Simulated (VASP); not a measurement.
A run of VASP 6.6.1:

The input INCAR:

```
SYSTEM = PbC
PREC = Accurate
ENCUT = 600
EDIFF = 1E-7
ISMEAR = 0
SIGMA = 0.2
LREAL = .False.
LASPH = .True.
NELM = 120
ALGO = Normal
ISIF = 3
LWAVE = .False.
LCHARG = .False.
GGA = PE
IBRION = 2
NSW = 36
EDIFFG = -0.08
GGA_COMPAT = .False.
NELMIN = 4
```

Contents of KPOINTS:

```
Automatic mesh
0
Gamma
  5 5 6
  0 0 0
```

The input POSCAR:

```
PbC
1.0
    2.5123397200     -2.6977838300      0.0000000000
    2.5123397200      2.6977838300      0.0000000000
    0.0000000000      0.0000000000      3.5116494200
Pb C
1 1
Direct
    0.0000000000      0.0000000000      0.0000000000
    0.5000000000      0.5000000000      0.0000000000
```

Potentials or basis: VASP PAW PBE potentials, release 64 (Pb_d, C).

Run with:

```sh
$ cat potpaw_PBE.64/Pb_d/POTCAR potpaw_PBE.64/C/POTCAR > POTCAR
$ mpirun -np 1 vasp_std > vasp.out
```

Hardware: 1 thread of Intel Xeon 8481C (shared host).

Q: Estimate the wall time of this run.

A: Wall time 4.9 min on 1 thread of Intel Xeon 8481C, with other jobs on the host, peak memory 0.19 GiB. Counts: scf iterations 157, k points 36, ion steps 16.
